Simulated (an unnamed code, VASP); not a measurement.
# YF5: VASP beside the unnamed code

```
Y F
1.0
     4.04370    0.00000    0.00000
    -2.02185    3.50195    0.00000
     0.00000    0.00000    6.17545
Y F
1 5
Direct
  0.00000 0.00000 0.00000
  0.50000 0.00000 0.50000
  0.00000 0.50000 0.50000
  0.50000 0.50000 0.50000
  0.00000 0.00000 0.57688
  0.00000 0.00000 0.42312
```

Alike in both runs: task relaxation of cell and atoms; functional PBE; k mesh 6 × 6 × 4; occupations gaussian, width 0.1 eV; no spin polarisation.

|  | VASP | unnamed code |
| --- | --- | --- |
| version | VASP 6.6.1 | unnamed code |
| potentials or method | VASP PAW PBE potentials, release 64 (Y_sv, F), cutoff 600 eV | scalar-relativistic, plane waves, PAW |
| valence electrons in the cell | 46 | 46 |

```tsv
	VASP	unnamed code	unnamed code less VASP
gap on the k mesh at the Fermi level, each at its own relaxed structure (eV)	none	none	-
relaxed volume (Å³/atom)	21.29	30.05	+8.755
relaxed cell length with the largest relative difference (Å)	4.951	5.858	+0.9075
```

A gap of «none» marks a metal or a gap that the smearing closes. One of these differences is far larger than is usual between the two programs; its cause wasn't traced.

Noted on VASP's run: the standard files for N, O and F lose accuracy on very short bonds; the volume moved by over 15 %.

Run times:

- unnamed code: 267 s of wall time on 1 thread of an Intel Xeon at 2.5 GHz (Skylake/Cascade Lake), started by `dft run input.yaml --threads 1 --pin off --max-ram 2560MiB --backend cpu --events-out ev --progress --plain --runs-dir out`.

Each time is that of a single run on a shared host, so it is rough. The unnamed code's time covers its whole relaxation, of 30 steps. The unnamed code was a development build. These times show the scale of the cost.
